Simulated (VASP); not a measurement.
# Rb (Pm-3m) in VASP: relaxation of cell and atoms with LDA

Aim: the relaxation of cell and atoms of Rb with LDA.

Program: VASP 6.6.1. These are calculated values, not measurements. Logs are shortened: lines on timing, memory, paths and dates and some standing lists are left out, and cuts for length are marked.

## (1) The cell of the first run

Symmetry: Pm-3m, No. 221, cubic system. The conventional cell has a = 4.590 Å, b = 4.590 Å, c = 4.590 Å, α = 90.00°, β = 90.00°, γ = 90.00°.

This isn't the form of Rb at room conditions, which is bcc.

## (2) Relaxation of cell and atoms, LDA

Contents of INCAR:

```
ALGO     = Normal         # electronic algorithm
EDIFF    = 1E-7           # SCF threshold, eV
EDIFFG   = -0.02          # ionic threshold
ENCUT    = 500            # plane-wave cutoff, eV
GGA      = CA             # functional
GGA_COMPAT= F            
IBRION   = 2              # ionic algorithm
ISIF     = 3              # what is computed and relaxed
ISMEAR   = -1             # smearing method
LASPH    = T              # aspherical terms in the spheres
LCHARG   = F              # write CHGCAR
LREAL    = F              # projectors in reciprocal space
LWAVE    = F              # write WAVECAR
NELM     = 120            # most SCF steps
NELMIN   = 4            
NSW      = 60             # ionic steps
PREC     = Accurate       # precision mode
SIGMA    = 0.05           # smearing width, eV
```

Contents of KPOINTS:

```
k-points
0
Gamma
  5 5 5
```

Contents of POSCAR:

```
Rb
1.0
    4.5900000000      0.0000000000      0.0000000000
    0.0000000000      4.5900000000      0.0000000000
    0.0000000000      0.0000000000      4.5900000000
Rb
1
Direct
    0.0000000000      0.0000000000      0.0000000000
```

Potentials or basis: VASP PAW LDA potentials, release 64 (Rb_sv).

Command:

```
$ cat potpaw_LDA.64/Rb_sv/POTCAR > POTCAR
$ mpirun -np 1 vasp_std > vasp.out
```

OUTCAR:

```text
EDIFF = 1E-7
   EDIFFG = -0.02
   ENCUT = 500
   GGA = CA
   IBRION = 2
   ISIF = 3
   ISMEAR = -1
   LASPH = T
   LREAL = F
   NELM = 120
   NELMIN = 4
   NSW = 60
   PREC = Accurate

 ion  position               nearest neighbor table
   1  0.000  0.000  0.000-

  LATTYP: Found a simple cubic cell.
 ALAT       =     4.5900000000

  Lattice vectors:

 A1 = (   4.5900000000,   0.0000000000,   0.0000000000)
 A2 = (   0.0000000000,   4.5900000000,   0.0000000000)
 A3 = (   0.0000000000,   0.0000000000,   4.5900000000)

Analysis of symmetry for initial positions (statically):
=====================================================================
 Subroutine PRICEL returns:
 Original cell was already a primitive cell.

 Routine SETGRP: Setting up the symmetry group for a
 simple cubic supercell.

 Subroutine GETGRP returns: Found 48 space group operations
 (whereof 48 operations were pure point group operations)
 out of a pool of 48 trial point group operations.

The static configuration has the point symmetry O_h .

Analysis of symmetry for dynamics (positions and initial velocities):
=====================================================================
 Subroutine PRICEL returns:
 Original cell was already a primitive cell.

 Routine SETGRP: Setting up the symmetry group for a
 simple cubic supercell.

 Subroutine GETGRP returns: Found 48 space group operations
 (whereof 48 operations were pure point group operations)
 out of a pool of 48 trial point group operations.

The dynamic configuration has the point symmetry O_h .

 Subroutine INISYM returns: Found 48 space group operations
 (whereof 48 operations are pure point group operations),
 and found     1 'primitive' translations

----------------------------------------------------------------------------------------

                                     Primitive cell

  volume of cell :      96.7026

  direct lattice vectors                    reciprocal lattice vectors
     4.590000000  0.000000000  0.000000000     0.217864924  0.000000000  0.000000000
     0.000000000  4.590000000  0.000000000     0.000000000  0.217864924  0.000000000
     0.000000000  0.000000000  4.590000000     0.000000000  0.000000000  0.217864924

  length of vectors
     4.590000000  4.590000000  4.590000000     0.217864924  0.217864924  0.217864924

  position of ions in fractional coordinates (direct lattice)
     0.000000000  0.000000000  0.000000000

  ion indices of the primitive-cell ions
   primitive index   ion index
                 1           1

----------------------------------------------------------------------------------------

 KPOINTS: k-points

Automatic generation of k-mesh.
 Grid dimensions read from file:
 generate k-points for:    5    5    5

 Generating k-lattice:

  Cartesian coordinates                     Fractional coordinates (reciprocal lattice)
     0.043572985  0.000000000  0.000000000     0.200000000  0.000000000  0.000000000
     0.000000000  0.043572985  0.000000000     0.000000000  0.200000000  0.000000000
     0.000000000  0.000000000  0.043572985     0.000000000  0.000000000  0.200000000

  Length of vectors
     0.043572985  0.043572985  0.043572985

  Shift w.r.t. Gamma in fractional coordinates (k-lattice)
     0.000000000  0.000000000  0.000000000

 Subroutine IBZKPT returns following result:
 ===========================================

 Found     10 irreducible k-points:

 Following reciprocal coordinates:
            Coordinates               Weight
  0.000000  0.000000  0.000000      1.000000
  0.200000  0.000000  0.000000      6.000000
  0.400000  0.000000  0.000000      6.000000
  0.200000  0.200000  0.000000     12.000000
  0.400000  0.200000  0.000000     24.000000
  0.400000  0.400000  0.000000     12.000000
  0.200000  0.200000  0.200000      8.000000
  0.400000  0.200000  0.200000     24.000000
  0.400000  0.400000  0.200000     24.000000
  0.400000  0.400000  0.400000      8.000000
   k-points           NKPTS =     10   k-points in BZ     NKDIM =     10   number of bands    NBANDS=      8
   number of dos      NEDOS =    301   number of ions     NIONS =      1
   total plane-waves  NPLWV =  46656
   dimension x,y,z NGX =    36 NGY =   36 NGZ =   36
   dimension x,y,z NGXF=    72 NGYF=   72 NGZF=   72
   ions per type =               1
   NGX,Y,Z   is equivalent  to a cutoff of  13.04, 13.04, 13.04 a.u.
   NGXF,Y,Z  is equivalent  to a cutoff of  26.08, 26.08, 26.08 a.u.
 SYSTEM =  unknown system
   PREC   = accura    normal or accurate (medium, high low for compatibility)
   ISTART =      0    job   : 0-new  1-cont  2-samecut
   ICHARG =      2    charge: 1-file 2-atom 10-const
   ISPIN  =      1    spin polarized calculation?
   LNONCOLLINEAR =      F non collinear calculations
   LSORBIT =      F    spin-orbit coupling
   LASPH  =      T    aspherical Exc in radial PAW
   ENCUT  =  500.0 eV  36.75 Ry    6.06 a.u.   8.37  8.37  8.37*2*pi/ulx,y,z
   NELM   =    120;   NELMIN=  4; NELMDL= -5     # of ELM steps
   EDIFF  = 0.1E-06   stopping-criterion for ELM
   LREAL  =      F    real-space projection
   EDIFFG = -.2E-01   stopping-criterion for IOM
   NSW    =     60    number of steps for IOM
   IBRION =      2    ionic relax: 0-MD 1-quasi-New 2-CG
   NFREE  =      1    steps in history (QN), initial steepest desc. (CG)
   ISIF   =      3    stress and relaxation
   ISYM   =      2    0-nonsym 1-usesym 2-fastsym
   POTIM  = 0.5000    time-step for ionic-motion
   TEBEG  =    0.0;   TEEND  =   0.0 temperature during run
   PSTRESS=    0.0 pullay stress
   NELECT =       9.0000    total number of electrons
   NUPDOWN=      -1.0000    fix difference up-down
   EMIN   =  10.00;   EMAX   =-10.00  energy-range for DOS
   EFERMI =   0.00;   METHOD = LEGACY
   ISMEAR =    -1;   SIGMA  =   0.05  broadening in eV -4-tet -1-fermi 0-gaus
   EFERMI_NEDOS =   21; number of points for ismear=-14 and -15
   IALGO  =     38    algorithm
   IMIX   =      4    mixing-type and parameters
     AMIX     =   0.40;   BMIX     =  1.00
     AMIX_MAG =   1.60;   BMIX_MAG =  1.00
  volume/ion in A,a.u.               =      96.70       652.58
  Fermi-wavevector in a.u.,A,eV,Ry     =   0.741896  1.401980  7.488777  0.550410
  Thomas-Fermi vector in A             =   1.836646
   LORBIT       =      0    0 simple, 1 ext, 2 COOP (PROOUT), +10 PAW based schemes
   GGA     = CA    functional components
   LHFCALC =     F    Hartree Fock is set to
   AEXX    =    0.0000 exact exchange contribution
   IVDW    =     0    specifies the selected vdW correction
   LEPSILON=     F    determine dielectric tensor
   LRPA    =     F    only Hartree local field effects (RPA)
 conjugate gradient relaxation of ions
 non-spin polarized calculation
  energy-cutoff  :      500.00
  volume of cell :       96.70
 maximum number of plane-waves:      2517
 NGX is ok and might be reduce to    36

--------------------------------------- Ionic step        1  -------------------------------------------

 number of electron       9.0000000 magnetization

 Free energy of the ion-electron system (eV)
  ---------------------------------------------------
  ext. energy  EPLUGINS =         0.00000000
  ---------------------------------------------------
  free energy    TOTEN  =        -0.94094015 eV

  energy without entropy =       -0.92973609  energy(sigma->0) =       -0.93533812

------------------------ aborting loop because EDIFF is reached ----------------------------------------

  FORCE on cell =-STRESS in cart. coord.  units (eV):
  Direction    XX          YY          ZZ          XY          YZ          ZX
  --------------------------------------------------------------------------------------
  -------------------------------------------------------------------------------------
  Total       -0.1704683     -0.1704683     -0.1704683     -0.0000000     -0.0000000      0.0000000
  in kB       -2.8243342     -2.8243342     -2.8243342     -0.0000000     -0.0000000      0.0000000
  external PRESSURE =      -2.8243342 kB  Pullay stress =       0.0000000 kB

 VOLUME and BASIS-vectors are now :
 -----------------------------------------------------------------------------
  energy-cutoff  :      500.00
  volume of cell :       96.70
      direct lattice vectors                 reciprocal lattice vectors
     4.590000000  0.000000000  0.000000000     0.217864924  0.000000000  0.000000000
     0.000000000  4.590000000  0.000000000     0.000000000  0.217864924  0.000000000
     0.000000000  0.000000000  4.590000000     0.000000000  0.000000000  0.217864924
[... 71 lines left out ...]
 POSITION                                       TOTAL-FORCE (eV/Angst)
 -----------------------------------------------------------------------------------
      0.00000      0.00000      0.00000        -0.000000     -0.000000      0.000000
 -----------------------------------------------------------------------------------
    total drift:                                0.000000      0.000000     -0.000000

  FREE ENERGIE OF THE ION-ELECTRON SYSTEM (eV)
  ---------------------------------------------------
  free  energy   TOTEN  =        -0.9517933005 eV

  energy  without entropy=       -0.9407669615  energy(sigma->0) =       -0.94628013

--------------------------------------- Ionic step        4  -------------------------------------------

 number of electron       9.0000000 magnetization

 Free energy of the ion-electron system (eV)
  ---------------------------------------------------
  ext. energy  EPLUGINS =         0.00000000
  ---------------------------------------------------
  free energy    TOTEN  =        -0.95238123 eV

  energy without entropy =       -0.94139900  energy(sigma->0) =       -0.94689012

 E-fermi :  -0.0596     XC(G=0):  -5.8451

 val. band max:       -0.3307722031   @ k =   0.4000   0.2000   0.0000
 cond. band min:      -0.0001887121   @ k =   0.4000   0.2000   0.2000
 fundamental gap:      0.3305834910
 Fermi energy:        -0.0596101517

 k-point     1 :       0.0000    0.0000    0.0000
  band No.  band energies     occupation
      1     -28.9328      2.00000
      2     -12.9974      2.00000
      3     -12.9974      2.00000
      4     -12.9974      2.00000
      5      -2.1075      2.00000
      6       2.2044      0.00000
      7       2.2044      0.00000
      8       6.1059      0.00000

 k-point     2 :       0.2000    0.0000    0.0000
  band No.  band energies     occupation
      1     -28.9297      2.00000
      2     -13.0677      2.00000
      3     -12.9914      2.00000
      4     -12.9914      2.00000
      5      -1.7143      2.00000
      6       2.0286      0.00000
      7       2.3789      0.00000
      8       4.9706      0.00000
[... 108 lines left out ...]
 POSITION                                       TOTAL-FORCE (eV/Angst)
 -----------------------------------------------------------------------------------
      0.00000      0.00000      0.00000        -0.000000     -0.000000      0.000000
 -----------------------------------------------------------------------------------
    total drift:                                0.000000      0.000000     -0.000000

  FREE ENERGIE OF THE ION-ELECTRON SYSTEM (eV)
  ---------------------------------------------------
  free  energy   TOTEN  =        -0.9523812316 eV

  energy  without entropy=       -0.9413989998  energy(sigma->0) =       -0.94689012

 reached required accuracy - stopping structural energy minimisation
```

Run time: 20 s. Hardware: 1 thread of Intel Xeon (Emerald Rapids), shared host; peak memory 0.17 GiB.

What came out:

```
Free energy                           : -0.9524 eV
Relaxed volume                        : 84.72 Å³/atom
Relaxed cell                          : a = 4.392 Å, b = 4.392 Å, c = 4.392 Å, α = 90.00°, β = 90.00°, γ = 90.00°
Space group after relaxing (to 0.1 Å) : Pm-3m (No. 221)
Energy gained by relaxing             : 11.4 meV/atom
Ionic steps                           : 4
Pressure after relaxing               : 0.0 GPa
Band gap on the k mesh                : zero (an odd number of electrons rules out a gap without spin polarisation)
```

Step by step:
```csv
step,energy change (eV),largest force (eV/Å),pressure (GPa),volume (Å³)
1,0.0000,0.0000,-0.28,96.70
2,-0.0039,0.0000,-0.24,94.34
3,-0.0109,0.0000,-0.08,87.47
4,-0.0114,0.0000,0.02,84.72
```

Final structure:
```
CELL_PARAMETERS angstrom
4.39204 0.00000 0.00000
0.00000 4.39204 0.00000
0.00000 0.00000 4.39204
ATOMIC_POSITIONS crystal
Rb 0.00000 0.00000 0.00000
```

Levels at points of the mesh, in eV from the Fermi level:
| k point | band 2 | band 3 | band 4 | band 5 | band 6 | band 7 | band 8 |
| --- | --- | --- | --- | --- | --- | --- | --- |
| (0.00, 0.00, 0.00) | -12.94 | -12.94 | -12.94 | -2.05 | 2.26 | 2.26 | 6.17 |

The gap in the log of VASP goes by the Fermi energy; the results here count the filled bands.